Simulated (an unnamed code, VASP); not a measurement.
**Al in VASP and in the unnamed code**

Contents of INCAR:

```
SYSTEM = Al
PREC = Accurate
ENCUT = 520
EDIFF = 1E-6
ISMEAR = -1
SIGMA = 0.1
LREAL = .False.
LASPH = .True.
NELM = 80
ALGO = Normal
ISIF = 2
LWAVE = .False.
LCHARG = .False.
NBANDS = 8
```

KPOINTS

```
regular mesh
0
Gamma
  22 22 22
  0 0 0
```

The input POSCAR:

```
Al
1.0
    0.0000000000      1.9916090289      1.9916090289
    1.9916090289      0.0000000000      1.9916090289
    1.9916090289      1.9916090289      0.0000000000
Al
1
Direct
    0.0000000000      0.0000000000      0.0000000000
```

Input for the unnamed code:

```yaml
crystal:
  lattice:
    - [0.0, 1.9916090286, 1.9916090286]
    - [1.9916090286, 0.0, 1.9916090286]
    - [1.9916090286, 1.9916090286, 0.0]
  atoms:
    - { symbol: Al, position: [0.0, 0.0, 0.0] }
hamiltonian:
  xc: lda
  pseudopotentials:
    kind: paw
    paw:
      Al: "pseudopotentials/Al.paw"
basis:
  ecutwfc: 420
  fft_grid_basis: typed
kpoints:
  mp_grid: { grid: [22, 22, 22], shift: [0, 0, 0] }
magnetization:
  spin_polarized: false
scf:
  occupations: { method: fermi_dirac, width: 0.1 }
output:
  stress: true
```

Alike in both runs: task single point; functional LDA; k mesh 22 × 22 × 22; occupations fermi-dirac, width 0.1 eV; no spin polarisation.

|  | VASP | unnamed code |
| --- | --- | --- |
| version | VASP 6.6.1 | unnamed code |
| potentials or method | VASP PAW LDA potentials, release 64 (Al), cutoff 520 eV | plane waves (420 eV) with PAW, scalar-relativistic |
| valence electrons in the cell | 3 | 3 |

```csv
,VASP,unnamed code,unnamed code less VASP
pressure (GPa),0.1,0.1,-0.08
```

LDA's correlation is that of Perdew and Zunger in VASP and of Perdew and Wang (1992) in the unnamed code.
